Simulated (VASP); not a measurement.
HgSe, 2 atoms in the cell. The cell holds a slab with vacuum, 2 atoms: a = 4.740 Å, b = 4.740 Å, c = 28.000 Å, α = 90.00°, β = 90.00°, γ = 120.00°.  This cell differs from its parent crystal: biaxial strain +0.070, then relaxed in part.

```yaml
Program: VASP 6.6.1
Task: single point
Functional: PBE
Dispersion: D3(BJ)
Potentials_or_basis: VASP PAW PBE potentials, release 64 (Hg, Se)
Cutoff: 400 eV
k_mesh: 12 × 12 × 1
Occupations: gaussian, width 0.1 eV
Spin: no spin polarisation
Dipole_correction: yes
Further_INCAR_settings: ALGO = Normal; EDIFF = 1e-06; NBANDS = 16; NELMDL = -8
```

Potentials or basis: VASP PAW PBE potentials, release 64 (Hg, Se).

Launch:

```console
$ cat potpaw_PBE.64/Hg/POTCAR potpaw_PBE.64/Se/POTCAR > POTCAR
$ mpirun -np 1 vasp_std > vasp.out
```

Hardware: 1 thread of Intel Xeon 8481C, on a shared host.

**Question.** Estimate the wall time of this run.

**Answer.** Wall time 110 s on 1 thread of Intel Xeon 8481C, with other jobs on the host, peak memory 0.53 GiB. Counts: scf iterations 21, k points 19.
